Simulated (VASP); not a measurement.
# LaH in VASP: notebook

The runs below take LaH through relaxation of cell and atoms, with PBE.

Program: VASP 6.6.1. These are calculated values, not measurements. Logs are shortened: lines on timing, memory, paths and dates and some standing lists are left out, and cuts for length are marked.

## 1. The cell of the first run

The structure is tetragonal, space group P4/mmm (No. 123). The conventional cell has a = 3.486 Å, b = 3.486 Å, c = 3.439 Å, α = 90.00°, β = 90.00°, γ = 90.00°. La (site symmetry 4/mmm) has 8 H at 3.01 Å and 6 La at 3.44 to 3.49 Å within 4.0 Å. H (site symmetry 4/mmm) has 8 La at 3.01 Å and 6 H at 3.44 to 3.49 Å within 4.0 Å.

The cell was generated, and may not be a known phase.

## 2. Relaxation of cell and atoms, PBE

Contents of INCAR:

```
PREC = Accurate
ENCUT = 500
EDIFF = 1E-7
ISMEAR = 0
SIGMA = 0.2
LREAL = False
LASPH = True
NELM = 200
ALGO = Normal
ISIF = 3
LWAVE = False
LCHARG = False
GGA = PE
IBRION = 2
NSW = 36
EDIFFG = -0.08
GGA_COMPAT = False
NELMIN = 4
LMAXMIX = 6
```

Contents of KPOINTS:

```
regular mesh
0
Gamma
  6 6 6
```

Contents of POSCAR:

```
LaH
1.0
    3.4857859200      0.0000000000      0.0000000000
    0.0000000000      3.4857859200      0.0000000000
    0.0000000000      0.0000000000      3.4391229700
La H
1 1
Direct
    0.0000000000      0.0000000000      0.0000000000
    0.5000000000      0.5000000000      0.5000000000
```

Potentials or basis: VASP PAW PBE potentials, release 64 (La, H).

The run is started by

```
$ cat potpaw_PBE.64/La/POTCAR potpaw_PBE.64/H/POTCAR > POTCAR
$ mpirun -np 1 vasp_std > vasp.out
```

OUTCAR:

```text
PREC = Accurate
   ENCUT = 500
   EDIFF = 1E-7
   ISMEAR = 0
   LREAL = False
   LASPH = True
   NELM = 200
   ISIF = 3
   GGA = PE
   IBRION = 2
   NSW = 36
   EDIFFG = -0.08
   NELMIN = 4

 ion  position               nearest neighbor table
   1  0.000  0.000  0.000-
   2  0.500  0.500  0.500-

  LATTYP: Found a simple tetragonal cell.
 ALAT       =     3.4857859200
 C/A-ratio  =     0.9866133632

  Lattice vectors:

 A1 = (   3.4857859200,   0.0000000000,   0.0000000000)
 A2 = (   0.0000000000,   3.4857859200,   0.0000000000)
 A3 = (   0.0000000000,   0.0000000000,   3.4391229700)

Analysis of symmetry for initial positions (statically):
=====================================================================
 Subroutine PRICEL returns:
 Original cell was already a primitive cell.

 Routine SETGRP: Setting up the symmetry group for a
 simple tetragonal supercell.

 Subroutine GETGRP returns: Found 16 space group operations
 (whereof 16 operations were pure point group operations)
 out of a pool of 16 trial point group operations.

The static configuration has the point symmetry D_4h.

Analysis of symmetry for dynamics (positions and initial velocities):
=====================================================================
 Subroutine PRICEL returns:
 Original cell was already a primitive cell.

 Routine SETGRP: Setting up the symmetry group for a
 simple tetragonal supercell.

 Subroutine GETGRP returns: Found 16 space group operations
 (whereof 16 operations were pure point group operations)
 out of a pool of 16 trial point group operations.

The dynamic configuration has the point symmetry D_4h.

 Subroutine INISYM returns: Found 16 space group operations
 (whereof 16 operations are pure point group operations),
 and found     1 'primitive' translations

----------------------------------------------------------------------------------------

                                     Primitive cell

  volume of cell :      41.7878

  direct lattice vectors                    reciprocal lattice vectors
     3.485785920  0.000000000  0.000000000     0.286879350  0.000000000  0.000000000
     0.000000000  3.485785920  0.000000000     0.000000000  0.286879350  0.000000000
     0.000000000  0.000000000  3.439122970     0.000000000  0.000000000  0.290771807

  length of vectors
     3.485785920  3.485785920  3.439122970     0.286879350  0.286879350  0.290771807

  position of ions in fractional coordinates (direct lattice)
     0.000000000  0.000000000  0.000000000
     0.500000000  0.500000000  0.500000000

  ion indices of the primitive-cell ions
   primitive index   ion index
                 1           1
                 2           2

----------------------------------------------------------------------------------------

 KPOINTS: regular mesh

Automatic generation of k-mesh.
 Grid dimensions read from file:
 generate k-points for:    6    6    6

 Generating k-lattice:

  Cartesian coordinates                     Fractional coordinates (reciprocal lattice)
     0.047813225  0.000000000  0.000000000     0.166666667  0.000000000  0.000000000
     0.000000000  0.047813225  0.000000000     0.000000000  0.166666667  0.000000000
     0.000000000  0.000000000  0.048461968     0.000000000  0.000000000  0.166666667

  Length of vectors
     0.047813225  0.047813225  0.048461968

  Shift w.r.t. Gamma in fractional coordinates (k-lattice)
     0.000000000  0.000000000  0.000000000

 Subroutine IBZKPT returns following result:
 ===========================================

 Found     40 irreducible k-points:

 Following reciprocal coordinates:
            Coordinates               Weight
  0.000000  0.000000  0.000000      1.000000
  0.166667  0.000000  0.000000      4.000000
  0.333333  0.000000  0.000000      4.000000
  0.500000  0.000000  0.000000      2.000000
  0.166667  0.166667  0.000000      4.000000
  0.333333  0.166667  0.000000      8.000000
[... 16 lines left out ...]
  0.333333  0.000000  0.333333      8.000000
  0.500000  0.000000  0.333333      4.000000
 [... further k-points ...]
   k-points           NKPTS =     40   k-points in BZ     NKDIM =     40   number of bands    NBANDS=     10
   number of dos      NEDOS =    301   number of ions     NIONS =      2
   total plane-waves  NPLWV =  21952
   dimension x,y,z NGX =    28 NGY =   28 NGZ =   28
   dimension x,y,z NGXF=    56 NGYF=   56 NGZF=   56
   ions per type =               1   1
   NGX,Y,Z   is equivalent  to a cutoff of  13.35, 13.35, 13.54 a.u.
   NGXF,Y,Z  is equivalent  to a cutoff of  26.71, 26.71, 27.07 a.u.
 SYSTEM =  unknown system
   PREC   = accura    normal or accurate (medium, high low for compatibility)
   ISTART =      0    job   : 0-new  1-cont  2-samecut
   ICHARG =      2    charge: 1-file 2-atom 10-const
   ISPIN  =      1    spin polarized calculation?
   LNONCOLLINEAR =      F non collinear calculations
   LSORBIT =      F    spin-orbit coupling
   LASPH  =      T    aspherical Exc in radial PAW
   ENCUT  =  500.0 eV  36.75 Ry    6.06 a.u.   6.36  6.36  6.27*2*pi/ulx,y,z
   NELM   =    200;   NELMIN=  4; NELMDL= -5     # of ELM steps
   EDIFF  = 0.1E-06   stopping-criterion for ELM
   LREAL  =      F    real-space projection
   EDIFFG = -.8E-01   stopping-criterion for IOM
   NSW    =     36    number of steps for IOM
   IBRION =      2    ionic relax: 0-MD 1-quasi-New 2-CG
   NFREE  =      1    steps in history (QN), initial steepest desc. (CG)
   ISIF   =      3    stress and relaxation
   ISYM   =      2    0-nonsym 1-usesym 2-fastsym
   POTIM  = 0.5000    time-step for ionic-motion
   TEBEG  =    0.0;   TEEND  =   0.0 temperature during run
   PSTRESS=    0.0 pullay stress
   NELECT =      12.0000    total number of electrons
   NUPDOWN=      -1.0000    fix difference up-down
   EMIN   =  10.00;   EMAX   =-10.00  energy-range for DOS
   EFERMI =   0.00;   METHOD = LEGACY
   ISMEAR =     0;   SIGMA  =   0.20  broadening in eV -4-tet -1-fermi 0-gaus
   EFERMI_NEDOS =   21; number of points for ismear=-14 and -15
   IALGO  =     38    algorithm
   IMIX   =      4    mixing-type and parameters
     AMIX     =   0.40;   BMIX     =  1.00
     AMIX_MAG =   1.60;   BMIX_MAG =  1.00
  volume/ion in A,a.u.               =      20.89       141.00
  Fermi-wavevector in a.u.,A,eV,Ry     =   1.080071  2.041038 15.871915  1.166553
  Thomas-Fermi vector in A             =   2.216052
   LORBIT       =      0    0 simple, 1 ext, 2 COOP (PROOUT), +10 PAW based schemes
   GGA     = PE    functional components
   LHFCALC =     F    Hartree Fock is set to
   AEXX    =    0.0000 exact exchange contribution
   IVDW    =     0    specifies the selected vdW correction
   LEPSILON=     F    determine dielectric tensor
   LRPA    =     F    only Hartree local field effects (RPA)
 conjugate gradient relaxation of ions
 non-spin polarized calculation
 Gauss-broadening in eV      SIGMA  =   0.20
  energy-cutoff  :      500.00
  volume of cell :       41.79
 maximum number of plane-waves:      1082
 NGX is ok and might be reduce to    28
   NGX = 13   NGY = 13   NGZ = 13

--------------------------------------- Ionic step        1  -------------------------------------------

 number of electron      12.0000000 magnetization

 Free energy of the ion-electron system (eV)
  ---------------------------------------------------
  ext. energy  EPLUGINS =         0.00000000
  ---------------------------------------------------
  free energy    TOTEN  =        -7.98678849 eV

  energy without entropy =       -7.93020320  energy(sigma->0) =       -7.95849584

------------------------ aborting loop because EDIFF is reached ----------------------------------------

  FORCE on cell =-STRESS in cart. coord.  units (eV):
  Direction    XX          YY          ZZ          XY          YZ          ZX
  --------------------------------------------------------------------------------------
  -------------------------------------------------------------------------------------
  Total       -1.4459506     -1.4459506     -1.2436053      0.0000000      0.0000000     -0.0000000
  in kB      -55.4389409    -55.4389409    -47.6808548      0.0000000      0.0000000     -0.0000000
  external PRESSURE =     -52.8529122 kB  Pullay stress =       0.0000000 kB

 VOLUME and BASIS-vectors are now :
 -----------------------------------------------------------------------------
  energy-cutoff  :      500.00
  volume of cell :       41.79
      direct lattice vectors                 reciprocal lattice vectors
     3.485785920  0.000000000  0.000000000     0.286879350  0.000000000  0.000000000
     0.000000000  3.485785920  0.000000000     0.000000000  0.286879350  0.000000000
     0.000000000  0.000000000  3.439122970     0.000000000  0.000000000  0.290771807

 POSITION                                       TOTAL-FORCE (eV/Angst)
 -----------------------------------------------------------------------------------
      0.00000      0.00000      0.00000         0.000000      0.000000      0.000000
      1.74289      1.74289      1.71956         0.000000      0.000000      0.000000
 -----------------------------------------------------------------------------------
    total drift:                               -0.000000      0.000000     -0.000000

  FREE ENERGIE OF THE ION-ELECTRON SYSTEM (eV)
  ---------------------------------------------------
  free  energy   TOTEN  =        -7.9867884881 eV

  energy  without entropy=       -7.9302031957  energy(sigma->0) =       -7.95849584

--------------------------------------- Ionic step        2  -------------------------------------------

 number of electron      11.9999998 magnetization

 E-fermi :   8.3163     XC(G=0):  -9.8873

 val. band max:        8.2920001475   @ k =   0.3333   0.3333   0.1667
 cond. band min:       8.3401297062   @ k =   0.3333   0.1667   0.5000
 fundamental gap:      0.0481295587
 Fermi energy:         8.3162885348

 k-point     1 :       0.0000    0.0000    0.0000
  band No.  band energies     occupation
      1     -24.9427      2.00000
      2      -7.7611      2.00000
      3      -7.7611      2.00000
      4      -7.7053      2.00000
      5       2.2731      2.00000
      6       6.9442      2.00000
      7       6.9470      2.00000
      8      10.0464      0.00000
      9      10.0464      0.00000
     10      10.0651      0.00000

 k-point     2 :       0.1667    0.0000    0.0000
  band No.  band energies     occupation
      1     -24.8903      2.00000
      2      -8.2832      2.00000
      3      -7.7156      2.00000
      4      -7.6603      2.00000
      5       2.7881      2.00000
      6       7.1124      2.00000
      7       7.6291      2.00000
      8       9.9447      0.00000
      9       9.9607      0.00000
     10      10.0741      0.00000
[... 308 lines left out ...]
 POSITION                                       TOTAL-FORCE (eV/Angst)
 -----------------------------------------------------------------------------------
      0.00000      0.00000      0.00000         0.000000      0.000000      0.000000
      1.68210      1.68210      1.66798         0.000000     -0.000000      0.000000
 -----------------------------------------------------------------------------------
    total drift:                               -0.000000      0.000000     -0.000000

  FREE ENERGIE OF THE ION-ELECTRON SYSTEM (eV)
  ---------------------------------------------------
  free  energy   TOTEN  =        -8.0939470838 eV

  energy  without entropy=       -8.0411448396  energy(sigma->0) =       -8.06754596

--------------------------------------- Ionic step        3  -------------------------------------------

 number of electron      12.0000001 magnetization

 Free energy of the ion-electron system (eV)
  ---------------------------------------------------
  ext. energy  EPLUGINS =         0.00000000
  ---------------------------------------------------
  free energy    TOTEN  =        -8.12761570 eV

  energy without entropy =       -8.07841597  energy(sigma->0) =       -8.10301583

 E-fermi :   9.1950     XC(G=0): -10.2505

 val. band max:        9.1760741214   @ k =   0.5000   0.3333   0.1667
 cond. band min:       9.3605718661   @ k =   0.1667   0.1667   0.5000
 fundamental gap:      0.1844977446
 Fermi energy:         9.1950170120

 k-point     1 :       0.0000    0.0000    0.0000
  band No.  band energies     occupation
      1     -24.0296      2.00000
      2      -6.6168      2.00000
      3      -6.6168      2.00000
      4      -6.5838      2.00000
      5       2.9694      2.00000
      6       7.6620      2.00000
      7       7.6624      2.00000
      8      11.1034      0.00000
      9      11.1034      0.00000
     10      11.1138      0.00000

 k-point     2 :       0.1667    0.0000    0.0000
  band No.  band energies     occupation
      1     -23.9587      2.00000
      2      -7.2873      2.00000
      3      -6.5580      2.00000
      4      -6.5252      2.00000
      5       3.5427      2.00000
      6       7.8472      2.00000
      7       8.4838      2.00000
      8      10.9973      0.00000
      9      11.0162      0.00000
     10      11.1343      0.00000
[... 308 lines left out ...]
 POSITION                                       TOTAL-FORCE (eV/Angst)
 -----------------------------------------------------------------------------------
      0.00000      0.00000      0.00000         0.000000      0.000000      0.000000
      1.63247      1.63247      1.62586         0.000000     -0.000000      0.000000
 -----------------------------------------------------------------------------------
    total drift:                                0.000000      0.000000     -0.000000

  FREE ENERGIE OF THE ION-ELECTRON SYSTEM (eV)
  ---------------------------------------------------
  free  energy   TOTEN  =        -8.1276156953 eV

  energy  without entropy=       -8.0784159662  energy(sigma->0) =       -8.10301583

 reached required accuracy - stopping structural energy minimisation
```

Run time: 72 s. Hardware: 1 thread of Intel Xeon (Emerald Rapids), shared host; peak memory 0.18 GiB.

Results:

- Free energy: -8.1276 eV
- Relaxed volume: 17.33 Å³/atom
- Relaxed cell: a = 3.265 Å, b = 3.265 Å, c = 3.252 Å, α = 90.00°, β = 90.00°, γ = 90.00°
- Space group after relaxing (to 0.1 Å): Pm-3m (No. 221)
- Energy gained by relaxing: 70.4 meV/atom
- Ionic steps: 3
- Pressure after relaxing: -0.1 GPa
- Band gap on the k mesh: zero (bands 6 and 7 overlap by 2.34 eV)

Stress tensor (GPa, compression positive):
```
-0.21  0.00  0.00
 0.00 -0.21  0.00
 0.00  0.00  0.09
```

Step by step:
```tsv
step	energy change (eV)	largest force (eV/Å)	pressure (GPa)	volume (Å³)
1	0.0000	0.0000	-5.29	41.79
2	-0.1072	0.0000	-3.05	37.76
3	-0.1408	0.0000	-0.11	34.66
```

Final structure:
```yaml
crystal:
  lattice:
    - [3.26495, 0.00000, 0.00000]
    - [0.00000, 3.26495, 0.00000]
    - [0.00000, 0.00000, 3.25173]
  atoms:
    - { symbol: La, position: [0.00000, 0.00000, 0.00000] }
    - { symbol: H, position: [0.50000, 0.50000, 0.50000] }
```

Caveat: the volume moved by over 15 % at a fixed basis, so the end points are rough; spin-orbit coupling is left out, which moves the levels of the heavy elements.

## 3. Relaxation of cell and atoms, PBE

This run uses another cell than the first one, of 18.74 Å³/atom.

Contents of INCAR:

```
PREC = Accurate ; ENCUT = 500
EDIFF = 1E-7 ; ISMEAR = 0
SIGMA = 0.2 ; LREAL = F
LASPH = T ; NELM = 200
ALGO = Normal ; ISIF = 3
LWAVE = F ; LCHARG = F
GGA = PE ; IBRION = 2
NSW = 36 ; EDIFFG = -0.08
GGA_COMPAT = F ; NELMIN = 4
LMAXMIX = 6
```

KPOINTS is that of step 2.

Contents of POSCAR:

```
LaH
1.0
    3.3468001000      0.0000000000      0.0000000000
    0.0000000000      3.3468001000      0.0000000000
    0.0000000000      0.0000000000      3.3468001000
La H
1 1
Direct
    0.0000000000      0.0000000000      0.0000000000
    0.5000000000      0.5000000000      0.5000000000
```

Potentials or basis: VASP PAW PBE potentials, release 64 (La, H).

The run is started by

```
$ cat potpaw_PBE.64/La/POTCAR potpaw_PBE.64/H/POTCAR > POTCAR
$ mpirun -np 1 vasp_std > vasp.out
```

Wall time 23 s (1 thread of Intel Xeon 8481C, shared host); peak memory 0.16 GiB.

Results (log left out):

```yaml
Free_energy: -8.1265 eV
Relaxed_volume: 17.33 Å³/atom
Relaxed_cell: a = 3.260 Å, b = 3.260 Å, c = 3.260 Å, α = 90.00°, β = 90.00°, γ = 90.00°
Space_group_after_relaxing_to_0.1_Å: Pm-3m (No. 221)
Energy_gained_by_relaxing: 14.5 meV/atom
Ionic_steps: 3
Pressure_after_relaxing: -0.1 GPa
Band_gap_on_the_k_mesh: zero (bands 6 and 7 overlap by 2.32 eV)
```

The path:
```tsv
step	energy change (eV)	largest force (eV/Å)	pressure (GPa)	volume (Å³)
1	0.0000	0.0000	-2.87	37.49
2	-0.0241	0.0000	-1.32	35.69
3	-0.0289	0.0000	-0.13	34.66
```

Final structure:
```yaml
crystal:
  lattice:
    - [3.26040, 0.00000, 0.00000]
    - [0.00000, 3.26040, 0.00000]
    - [0.00000, 0.00000, 3.26040]
  atoms:
    - { symbol: La, position: [0.00000, 0.00000, 0.00000] }
    - { symbol: H, position: [0.50000, 0.50000, 0.50000] }
```

Levels at points of the mesh, in eV from the Fermi level:
| k point | band 2 | band 3 | band 4 | band 5 | band 6 | band 7 | band 8 | band 9 | band 10 |
| --- | --- | --- | --- | --- | --- | --- | --- | --- | --- |
| (0.00, 0.00, 0.00) | -15.80 | -15.80 | -15.80 | -6.23 | -1.53 | -1.53 | 1.91 | 1.91 | 1.91 |
| (0.50, 0.00, 0.00) | -18.12 | -15.56 | -15.56 | -3.62 | -1.19 | -0.59 | 1.30 | 1.82 | 2.06 |
| (0.50, 0.50, 0.00) | -17.68 | -17.68 | -15.33 | -5.71 | 0.35 | 1.32 | 1.32 | 1.97 | 2.14 |
| (0.50, 0.50, 0.50) | -17.34 | -17.34 | -17.34 | -3.33 | -1.91 | -1.91 | -1.91 | 2.04 | 2.04 |

Caveat: spin-orbit coupling is left out, which moves the levels of the heavy elements.

The gap in the log of VASP goes by the Fermi energy; the results here count the filled bands.